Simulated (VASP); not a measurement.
# TaN (P6/mmm) in VASP: single point with PBE

Aim: the single point of TaN with PBE.

All numbers are computed with VASP 6.6.1; they aren't measurements. Logs are shortened: lines on timing, memory, paths and dates and some standing lists are left out, and cuts for length are marked.

## Step 1: The cell of the first run

It takes space group P6/mmm (No. 191, hexagonal). The conventional cell has a = 5.191 Å, b = 5.191 Å, c = 2.908 Å, α = 90.00°, β = 90.00°, γ = 120.00°. Ta (site symmetry 6/mmm) has 6 N at 2.60 Å and 14 Ta at 2.91 to 3.33 Å within 3.4 Å. Ta (site symmetry -6m2) has 6 N at 2.09 Å and 5 Ta at 2.91 to 3.00 Å within 3.0 Å. Within 3.0 Å of N (site symmetry mmm) lie 6 Ta at 2.09 to 2.60 Å and 6 N at 2.60 to 2.91 Å.

## Step 2: Single point, PBE

The input, INCAR:

```
SYSTEM = TaN
PREC = Accurate ; ENCUT = 700
EDIFF = 1E-6 ; ISMEAR = 0
SIGMA = 0.05 ; LREAL = .FALSE.
LASPH = .TRUE. ; NELM = 120
ALGO = Normal ; ISIF = 2
LWAVE = .FALSE. ; LCHARG = .TRUE.
GGA = PE ; LELF = .TRUE.
LVHAR = .TRUE. ; NBANDS = 36
GGA_COMPAT = .FALSE.
```

The input, KPOINTS:

```
regular mesh
0
G
  6 6 10
  0 0 0
```

The input, POSCAR:

```
TaN
1.0
    5.1910000000      0.0000000000      0.0000000000
   -2.5955000000      4.4955378710      0.0000000000
    0.0000000000      0.0000000000      2.9080000000
Ta N
3 3
Direct
    0.0000000000      0.0000000000      0.0000000000
    0.3333333333      0.6666666667      0.5000000000
    0.6666666667      0.3333333333      0.5000000000
    0.5000000000      0.0000000000      0.0000000000
    0.5000000000      0.5000000000      0.0000000000
    0.0000000000      0.5000000000      0.0000000000
```

Potentials or basis: VASP PAW PBE potentials, release 64 (Ta_sv_GW, N).

On the command line:

```sh
cat potpaw_PBE.64/Ta_sv_GW/POTCAR potpaw_PBE.64/N/POTCAR > POTCAR
mpirun -np 1 vasp_std > vasp.out
```

OUTCAR:

```text
SYSTEM = TaN
   PREC = Accurate
   ENCUT = 700
   EDIFF = 1E-6
   ISMEAR = 0
   LREAL = .FALSE.
   LASPH = .TRUE.
   NELM = 120
   ISIF = 2
   GGA = PE

 ion  position               nearest neighbor table
   1  0.000  0.000  0.000-
   2  0.333  0.667  0.500-   4 2.09   4 2.09   6 2.09   6 2.09   5 2.09   5 2.09   3 3.00   3 3.00
                             3 3.00
   3  0.667  0.333  0.500-   4 2.09   4 2.09   6 2.09   6 2.09   5 2.09   5 2.09   2 3.00   2 3.00
                             2 3.00
   4  0.500  0.000  0.000-   2 2.09   3 2.09   2 2.09   3 2.09
   5  0.500  0.500  0.000-   2 2.09   3 2.09   2 2.09   3 2.09
   6  0.000  0.500  0.000-   2 2.09   3 2.09   2 2.09   3 2.09

  LATTYP: Found a hexagonal cell.
 ALAT       =     5.1910000000
 C/A-ratio  =     0.5602003468

  Lattice vectors:

 A1 = (   5.1910000000,   0.0000000000,   0.0000000000)
 A2 = (  -2.5955000000,   4.4955378710,   0.0000000000)
 A3 = (   0.0000000000,   0.0000000000,   2.9080000000)

Analysis of symmetry for initial positions (statically):
=====================================================================
 Subroutine PRICEL returns:
 Original cell was already a primitive cell.

 Routine SETGRP: Setting up the symmetry group for a
 hexagonal supercell.

 Subroutine GETGRP returns: Found 24 space group operations
 (whereof 24 operations were pure point group operations)
 out of a pool of 24 trial point group operations.

The static configuration has the point symmetry D_6h.

Analysis of symmetry for dynamics (positions and initial velocities):
=====================================================================
 Subroutine PRICEL returns:
 Original cell was already a primitive cell.

 Routine SETGRP: Setting up the symmetry group for a
 hexagonal supercell.

 Subroutine GETGRP returns: Found 24 space group operations
 (whereof 24 operations were pure point group operations)
 out of a pool of 24 trial point group operations.

The dynamic configuration has the point symmetry D_6h.

 Subroutine INISYM returns: Found 24 space group operations
 (whereof 24 operations are pure point group operations),
 and found     1 'primitive' translations

----------------------------------------------------------------------------------------

                                     Primitive cell

  volume of cell :      67.8621

  direct lattice vectors                    reciprocal lattice vectors
     5.191000000  0.000000000  0.000000000     0.192641110  0.111221396  0.000000000
    -2.595500000  4.495537871  0.000000000     0.000000000  0.222442793  0.000000000
     0.000000000  0.000000000  2.908000000     0.000000000  0.000000000  0.343878955

  length of vectors
     5.191000000  5.191000000  2.908000000     0.222442793  0.222442793  0.343878955

  position of ions in fractional coordinates (direct lattice)
     0.000000000  0.000000000  0.000000000
     0.333333333  0.666666667  0.500000000
     0.666666667  0.333333333  0.500000000
     0.500000000  0.000000000  0.000000000
     0.500000000  0.500000000  0.000000000
     1.000000000  0.500000000  0.000000000

  ion indices of the primitive-cell ions
   primitive index   ion index
                 1           1
                 2           2
                 3           3
                 4           4
                 5           5
                 6           6

----------------------------------------------------------------------------------------

 KPOINTS: regular mesh

Automatic generation of k-mesh.
 Grid dimensions read from file:
 generate k-points for:    6    6   10

 Generating k-lattice:

  Cartesian coordinates                     Fractional coordinates (reciprocal lattice)
     0.032106852  0.018536899  0.000000000     0.166666667 -0.000000000  0.000000000
     0.000000000  0.037073799  0.000000000     0.000000000  0.166666667  0.000000000
     0.000000000  0.000000000  0.034387895     0.000000000  0.000000000  0.100000000

  Length of vectors
     0.037073799  0.037073799  0.034387895

  Shift w.r.t. Gamma in fractional coordinates (k-lattice)
     0.000000000  0.000000000  0.000000000

 Subroutine IBZKPT returns following result:
 ===========================================

 Found     42 irreducible k-points:

 Following reciprocal coordinates:
            Coordinates               Weight
  0.000000  0.000000  0.000000      1.000000
  0.166667  0.000000  0.000000      6.000000
  0.333333  0.000000  0.000000      6.000000
  0.500000  0.000000  0.000000      3.000000
  0.166667  0.166667  0.000000      6.000000
  0.333333  0.166667  0.000000     12.000000
[... 16 lines left out ...]
  0.166667  0.000000  0.300000     12.000000
  0.333333  0.000000  0.300000     12.000000
 [... further k-points ...]
   k-points           NKPTS =     42   k-points in BZ     NKDIM =     42   number of bands    NBANDS=     36
   number of dos      NEDOS =    301   number of ions     NIONS =      6
   total plane-waves  NPLWV =  64512
   dimension x,y,z NGX =    48 NGY =   48 NGZ =   28
   dimension x,y,z NGXF=    96 NGYF=   96 NGZF=   56
   ions per type =               3   3
   NGX,Y,Z   is equivalent  to a cutoff of  15.37, 15.37, 16.01 a.u.
   NGXF,Y,Z  is equivalent  to a cutoff of  30.74, 30.74, 32.01 a.u.
 SYSTEM =  TaN
   PREC   = accura    normal or accurate (medium, high low for compatibility)
   ISTART =      0    job   : 0-new  1-cont  2-samecut
   ICHARG =      2    charge: 1-file 2-atom 10-const
   ISPIN  =      1    spin polarized calculation?
   LNONCOLLINEAR =      F non collinear calculations
   LSORBIT =      F    spin-orbit coupling
   LASPH  =      T    aspherical Exc in radial PAW
   ENCUT  =  700.0 eV  51.45 Ry    7.17 a.u.  11.20 11.20  6.27*2*pi/ulx,y,z
   NELM   =    120;   NELMIN=  2; NELMDL= -5     # of ELM steps
   EDIFF  = 0.1E-05   stopping-criterion for ELM
   LREAL  =      F    real-space projection
   EDIFFG = 0.1E-04   stopping-criterion for IOM
   NSW    =      0    number of steps for IOM
   IBRION =     -1    ionic relax: 0-MD 1-quasi-New 2-CG
   NFREE  =      0    steps in history (QN), initial steepest desc. (CG)
   ISIF   =      2    stress and relaxation
   ISYM   =      2    0-nonsym 1-usesym 2-fastsym
   POTIM  = 0.5000    time-step for ionic-motion
   TEBEG  =    0.0;   TEEND  =   0.0 temperature during run
   PSTRESS=    0.0 pullay stress
   NELECT =      54.0000    total number of electrons
   NUPDOWN=      -1.0000    fix difference up-down
   EMIN   =  10.00;   EMAX   =-10.00  energy-range for DOS
   EFERMI =   0.00;   METHOD = LEGACY
   ISMEAR =     0;   SIGMA  =   0.05  broadening in eV -4-tet -1-fermi 0-gaus
   EFERMI_NEDOS =   21; number of points for ismear=-14 and -15
   IALGO  =     38    algorithm
   IMIX   =      4    mixing-type and parameters
     AMIX     =   0.40;   BMIX     =  1.00
     AMIX_MAG =   1.60;   BMIX_MAG =  1.00
  volume/ion in A,a.u.               =      11.31        76.33
  Fermi-wavevector in a.u.,A,eV,Ry     =   1.517040  2.866790 31.312592  2.301411
  Thomas-Fermi vector in A             =   2.626349
   LORBIT       =      0    0 simple, 1 ext, 2 COOP (PROOUT), +10 PAW based schemes
   GGA     = PE    functional components
   LHFCALC =     F    Hartree Fock is set to
   AEXX    =    0.0000 exact exchange contribution
   IVDW    =     0    specifies the selected vdW correction
   LEPSILON=     F    determine dielectric tensor
   LRPA    =     F    only Hartree local field effects (RPA)
 non-spin polarized calculation
 Gauss-broadening in eV      SIGMA  =   0.05
  energy-cutoff  :      700.00
  volume of cell :       67.86
 maximum number of plane-waves:      2892
 NGX is ok and might be reduce to    48

 number of electron      54.0000001 magnetization

 Free energy of the ion-electron system (eV)
  ---------------------------------------------------
  ext. energy  EPLUGINS =         0.00000000
  ---------------------------------------------------
  free energy    TOTEN  =       -72.31219339 eV

  energy without entropy =      -72.31117189  energy(sigma->0) =      -72.31168264

 E-fermi :  12.0561     XC(G=0): -13.3655

 val. band max:       11.9597093287   @ k =   0.1667   0.0000   0.2000
 cond. band min:      12.0770778373   @ k =   0.3333   0.0000   0.2000
 fundamental gap:      0.1173685086
 Fermi energy:        12.0561420068

 k-point     1 :       0.0000    0.0000    0.0000
  band No.  band energies     occupation
      1     -57.1314      2.00000
      2     -57.0840      2.00000
      3     -56.7793      2.00000
      4     -23.9726      2.00000
      5     -23.9726      2.00000
      6     -23.5886      2.00000
[... 28 lines left out ...]
     35      15.4807      0.00000
     36      15.4848      0.00000

 k-point     2 :       0.1667    0.0000    0.0000
  band No.  band energies     occupation
      1     -57.1285      2.00000
      2     -57.0868      2.00000
      3     -56.7795      2.00000
      4     -23.9933      2.00000
      5     -23.9610      2.00000
      6     -23.5693      2.00000
[... 28 lines left out ...]
     35      15.7419      0.00000
     36      15.8003      0.00000

 k-point     3 :       0.3333    0.0000    0.0000
  band No.  band energies     occupation
      1     -57.1212      2.00000
      2     -57.0939      2.00000
      3     -56.7797      2.00000
      4     -24.0288      2.00000
      5     -23.9095      2.00000
      6     -23.5927      2.00000
[... 28 lines left out ...]
     35      15.7214      0.00000
     36      15.7951      0.00000

 k-point     4 :       0.5000    0.0000    0.0000
  band No.  band energies     occupation
      1     -57.1153      2.00000
      2     -57.0997      2.00000
      3     -56.7799      2.00000
      4     -24.0445      2.00000
      5     -23.8525      2.00000
      6     -23.6586      2.00000
[... 28 lines left out ...]
     35      15.9297      0.00000
     36      16.0596      0.00000

 k-point     5 :       0.1667    0.1667    0.0000
  band No.  band energies     occupation
      1     -57.1233      2.00000
      2     -57.0918      2.00000
      3     -56.7797      2.00000
      4     -24.0126      2.00000
      5     -23.9352      2.00000
      6     -23.5808      2.00000
[... 655 lines left out ...]
 k-point    22 :       0.0000    0.0000    0.3000
  band No.  band energies     occupation
      1     -57.1003      2.00000
      2     -57.0542      2.00000
      3     -56.7551      2.00000
      4     -23.9905      2.00000
      5     -23.8682      2.00000
      6     -23.8682      2.00000
[... 28 lines left out ...]
     35      15.4531      0.00000
     36      16.1323      0.00000

 k-point    23 :       0.1667    0.0000    0.3000
  band No.  band energies     occupation
      1     -57.0976      2.00000
      2     -57.0569      2.00000
      3     -56.7551      2.00000
      4     -23.9838      2.00000
      5     -23.8804      2.00000
      6     -23.8534      2.00000
[... 28 lines left out ...]
     35      15.4910      0.00000
     36      16.0475      0.00000

 k-point    24 :       0.3333    0.0000    0.3000
  band No.  band energies     occupation
      1     -57.0905      2.00000
      2     -57.0639      2.00000
      3     -56.7552      2.00000
      4     -23.9642      2.00000
      5     -23.9028      2.00000
      6     -23.8442      2.00000
[... 28 lines left out ...]
     35      15.9425      0.00000
     36      16.4478      0.00000

 [... further k-points ...]

------------------------ aborting loop because EDIFF is reached ----------------------------------------

  FORCE on cell =-STRESS in cart. coord.  units (eV):
  Direction    XX          YY          ZZ          XY          YZ          ZX
  --------------------------------------------------------------------------------------
  -------------------------------------------------------------------------------------
  Total        3.8339259      3.8339259      4.6121628      0.0000000      0.0000000      0.0000000
  in kB       90.5163857     90.5163857    108.8900315      0.0000000      0.0000000      0.0000000
  external PRESSURE =      96.6409343 kB  Pullay stress =       0.0000000 kB

 VOLUME and BASIS-vectors are now :
 -----------------------------------------------------------------------------
  energy-cutoff  :      700.00
  volume of cell :       67.86
      direct lattice vectors                 reciprocal lattice vectors
     5.191000000  0.000000000  0.000000000     0.192641110  0.111221396  0.000000000
    -2.595500000  4.495537871  0.000000000     0.000000000  0.222442793  0.000000000
     0.000000000  0.000000000  2.908000000     0.000000000  0.000000000  0.343878955

 POSITION                                       TOTAL-FORCE (eV/Angst)
 -----------------------------------------------------------------------------------
      0.00000      0.00000      0.00000        -0.000000      0.000000      0.000000
     -0.00000      2.99703      1.45400         0.000000      0.000000      0.000000
      2.59550      1.49851      1.45400         0.000000     -0.000000     -0.000000
      2.59550      0.00000      0.00000        -0.000000      0.000000      0.000000
      1.29775      2.24777      0.00000        -0.000000      0.000000      0.000000
     -1.29775      2.24777      0.00000        -0.000000      0.000000      0.000000
 -----------------------------------------------------------------------------------
    total drift:                               -0.000000      0.000000     -0.000000

  FREE ENERGIE OF THE ION-ELECTRON SYSTEM (eV)
  ---------------------------------------------------
  free  energy   TOTEN  =       -72.3121933866 eV

  energy  without entropy=      -72.3111718908  energy(sigma->0) =      -72.31168264
```

It took 2 min on 1 thread of Intel Xeon 6975P-C (Granite Rapids), shared host; peak memory 0.32 GiB.

What came out:

```
Free energy            : -72.3122 eV
Pressure               : 9.7 GPa
Band gap on the k mesh : zero (bands 27 and 28 overlap by 2.12 eV)
```

Levels at points of the mesh, in eV from the Fermi level:
```
           k point  band 24  band 25  band 26  band 27  band 28  band 29  band 30  band 31
(0.00, 0.00, 0.00)    -2.89    -2.38    -1.90    -1.09    -1.09     0.98     0.98     1.39
(0.50, 0.00, 0.00)    -3.26    -2.79    -1.55    -0.54     1.50     2.00     2.01     2.42
(0.00, 0.00, 0.50)    -2.98    -2.98    -1.81     1.03     1.03     1.61     1.93     2.69
(0.50, 0.00, 0.50)    -3.26    -2.96    -1.99    -1.08     1.21     1.52     3.24     3.57
```

Caveat: the cell stands under pressure; spin-orbit coupling is left out, which moves the levels of the heavy elements.

The gap in the log of VASP goes by the Fermi energy; the results here count the filled bands.